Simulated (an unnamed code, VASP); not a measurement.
# Two plane-wave programs on Hf2Se3S3

Contents of INCAR:

```
SYSTEM = Hf2Se3S3
  PREC = Accurate
  ENCUT = 520
  EDIFF = 1E-6
  ISMEAR = 0
  SIGMA = 0.1
  LREAL = Auto
  LASPH = .TRUE.
  NELM = 60
  ALGO = Normal
  ISIF = 2
  LWAVE = .FALSE.
  LCHARG = .TRUE.
  GGA = PE
  IVDW = 12
  LELF = .TRUE.
  LVHAR = .TRUE.
  NBANDS = 70
```

KPOINTS

```
regular mesh
0
G
  3 4 4
  0 0 0
```

Contents of POSCAR:

```
Hf2Se3S3
1.0
    6.5531490000      0.0042140000      0.3197440000
    0.0100580000      7.9069670000     -0.2034090000
    0.3203800000     -0.2018200000      7.1937470000
Hf Se S
4 6 6
Direct
    0.9992126610      0.6826998301      0.0749417375
    0.5679466383      0.6668006756      0.5366892160
    0.5002893757      0.8823101589      0.9707339369
    0.8742232891      0.1947967501      0.1965224656
    0.5892440140      0.2016113673      0.9837139211
    0.1349781703      0.3647231937      0.9811767057
    0.6908420583      0.8866607437      0.2729211500
    0.8117806216      0.8951660807      0.6969597359
    0.3666239492      0.3743658312      0.3956551082
    0.8039981337      0.1866986177      0.5735594346
    0.3118586677      0.6313265597      0.2851176556
    0.2606489817      0.7351186992      0.7638461052
    0.7142115885      0.6065897765      0.8601445830
    0.1054056700      0.3140484391      0.6505956488
    0.8355295790      0.4986891633      0.3274161666
    0.1595097315      0.9681407514      0.1523721141
```

Input for the unnamed code:

```yaml
crystal:
  lattice:
    - [6.553149, 0.004214, 0.319744]
    - [0.010058, 7.906967, -0.203409]
    - [0.32038, -0.20182, 7.193747]
  atoms:
    - { symbol: Hf, position: [0.999212661, 0.6826998301, 0.0749417375] }
    - { symbol: Hf, position: [0.5679466383, 0.6668006756, 0.536689216] }
    - { symbol: Hf, position: [0.5002893757, 0.8823101589, 0.9707339369] }
    - { symbol: Hf, position: [0.8742232891, 0.1947967501, 0.1965224656] }
    - { symbol: Se, position: [0.589244014, 0.2016113673, 0.9837139211] }
    - { symbol: Se, position: [0.1349781703, 0.3647231937, 0.9811767057] }
    - { symbol: Se, position: [0.6908420583, 0.8866607437, 0.27292115] }
    - { symbol: Se, position: [0.8117806216, 0.8951660807, 0.6969597359] }
    - { symbol: Se, position: [0.3666239492, 0.3743658312, 0.3956551082] }
    - { symbol: Se, position: [0.8039981337, 0.1866986177, 0.5735594346] }
    - { symbol: S, position: [0.3118586677, 0.6313265597, 0.2851176556] }
    - { symbol: S, position: [0.2606489817, 0.7351186992, 0.7638461052] }
    - { symbol: S, position: [0.7142115885, 0.6065897765, 0.860144583] }
    - { symbol: S, position: [0.10540567, 0.3140484391, 0.6505956488] }
    - { symbol: S, position: [0.835529579, 0.4986891633, 0.3274161666] }
    - { symbol: S, position: [0.1595097315, 0.9681407514, 0.1523721141] }
basis:
  ecutwfc: 420
kpoints:
  mp_grid: { grid: [3, 4, 4] }
hamiltonian:
  xc: pbe
  dispersion: d3bj
scf:
  occupations: { method: gaussian, width: 0.1 }
  n_extra_bands: 8
output:
  forces: true
  stress: true
  eigenvalues: true
  populations: true
  dos:
    method: { smearing: { sigma: 0.1, scheme: gaussian } }
    projected: true
    de: 0.02
```

Alike in both runs: task single point; functional PBE; dispersion D3(BJ); k mesh 3 × 4 × 4; occupations gaussian, width 0.1 eV; no spin polarisation.

|  | VASP | unnamed code |
| --- | --- | --- |
| version | VASP 6.6.1 | unnamed code |
| potentials or method | VASP PAW PBE potentials, release 64 (Hf_pv, Se, S) | scalar-relativistic, plane waves, PAW |
| plane-wave cutoff (eV) | 520 | 420 |
| valence electrons in the cell | 112 | 236 |

VASP gave:

| Property | Result |
| --- | --- |
| gap on the k mesh at the Fermi level (eV) | 0.41 |
| least direct gap on the mesh (eV) | 0.49 |
| rms of the force components (eV/Å) | 0.046 |

Estimate the unnamed code's values.

gap on the k mesh at the Fermi level (eV): 0.41; least direct gap on the mesh (eV): 0.49; rms of the force components (eV/Å): 0.043.

Atom by atom the forces differ by 0.018 eV/Å (rms over components). VASP's potentials hold 112 valence electrons a cell and the unnamed code's 236, so a difference there can come from the potentials and not from the codes.

Neither program's run includes spin-orbit coupling.

Time and hardware:

- unnamed code: 104 s of wall time on 2 threads of an Arm Neoverse V2, started by `dft run input.yaml --threads 2 --pin off --max-ram 5120MiB --backend cpu --events-out ev --progress --plain --runs-dir out`.

Each time is that of a single run on a host shared with other jobs, which can slow it. A run may also have computed things that aren't shown. The unnamed code was a development build.
